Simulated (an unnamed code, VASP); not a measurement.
# OsPd4: VASP beside the unnamed code

INCAR

```
SYSTEM = OsPd4
  PREC = Accurate
  ENCUT = 600
  EDIFF = 1E-7
  ISMEAR = 0
  SIGMA = 0.1
  LREAL = .FALSE.
  LASPH = .TRUE.
  NELM = 200
  ALGO = Normal
  ISIF = 3
  LWAVE = .FALSE.
  LCHARG = .FALSE.
  ISPIN = 2
  MAGMOM = 0.17 0.17 0.22 0.22 1.73
  LORBIT = 11
  LMAXMIX = 4
  GGA = PE
  IBRION = 2
  NSW = 100
  EDIFFG = -0.01
  GGA_COMPAT = .FALSE.
  NELMIN = 4
  KPAR = 4
```

File KPOINTS:

```
regular mesh
0
G
  12 12 8
  0 0 0
```

File POSCAR:

```
OsPd4
1.0
    4.5212771796      0.0000000000      0.0000000000
   -2.2606385898      3.9155408951      0.0000000000
    0.0000000000      0.0000000000      5.2268264928
Pd Os
4 1
Direct
    0.3333333333      0.6666666667      0.0000000000
    0.6666666667      0.3333333333      0.0000000000
    0.3333333333      0.6666666667      0.5000000000
    0.6666666667      0.3333333333      0.5000000000
    0.0000000000      0.0000000000      0.5000000000
```

Input for the unnamed code:

```yaml
crystal:
  lattice:
    - [4.5212771796, 0.0, 0.0]
    - [-2.2606385898, 3.9155408951, 0.0]
    - [0.0, 0.0, 5.2268264928]
  atoms:
    - { symbol: Pd, position: [0.3333333333, 0.6666666667, 0.0], spin: 0.17 }
    - { symbol: Pd, position: [0.6666666667, 0.3333333333, 0.0], spin: 0.17 }
    - { symbol: Pd, position: [0.3333333333, 0.6666666667, 0.5], spin: 0.22 }
    - { symbol: Pd, position: [0.6666666667, 0.3333333333, 0.5], spin: 0.22 }
    - { symbol: Os, position: [0.0, 0.0, 0.5], spin: 1.73 }
basis:
  ecutwfc: 420
kpoints:
  mp_grid: { grid: [12, 12, 8] }
hamiltonian:
  xc: pbe
scf:
  occupations: { method: gaussian, width: 0.1 }
output:
  forces: true
  stress: true
  eigenvalues: true
  populations: true
  write_density: true
  write_potential: true
  elf: true
  volumetric_format: npy
magnetization:
  spin_polarized: true
relax:
  adjacent_minimum: "off"
  f_tol: 0.01
  max_steps: 80
  cell: { stress_tol: 0.05 }
```

Alike in both runs: task relaxation of cell and atoms; functional PBE; k mesh 12 × 12 × 8; occupations gaussian, width 0.1 eV; collinear spin.

```csv
,VASP,unnamed code
version,VASP 6.6.1,unnamed code
potentials or method,"VASP PAW PBE potentials, release 64 (Pd, Os)","scalar-relativistic, plane waves, PAW"
plane-wave cutoff (eV),600,420
valence electrons in the cell,48,88
```

|  | VASP | unnamed code | unnamed code less VASP |
| --- | --- | --- | --- |
| gap on the k mesh at the Fermi level, each at its own relaxed structure (eV) | none | none | - |
| net moment per atom (μB) | 0.47 | 0.48 | +0.002 |
| size of the moment on the site where the two differ most (μB) | 1.80 | 1.56 | -0.241 |
| relaxed volume (Å³/atom) | 18.59 | 18.65 | +0.059 |
| relaxed length of the cell vector where the two differ most in proportion (Å) | 5.224 | 5.232 | +0.0074 |

Site moments also hang on the region over which each program counts them. A gap of «none» marks a metal or a gap that the smearing closes. VASP's potentials hold 48 valence electrons a cell and the unnamed code's 88, so a difference there can come from the potentials and not from the codes.

Spin-orbit coupling is off throughout.

How long it took:

- unnamed code: 6.0 min of wall time on 1 thread of an Arm Neoverse V1, started by `dft run input.yaml --threads 1 --pin off --max-ram 2560MiB --backend cpu --events-out ev --progress --plain --runs-dir out`.

Each run was timed once on a host shared with other jobs, which can slow it. The unnamed code's time covers its whole relaxation, of 4 steps. The unnamed code was a development build. These times show the scale of the cost.
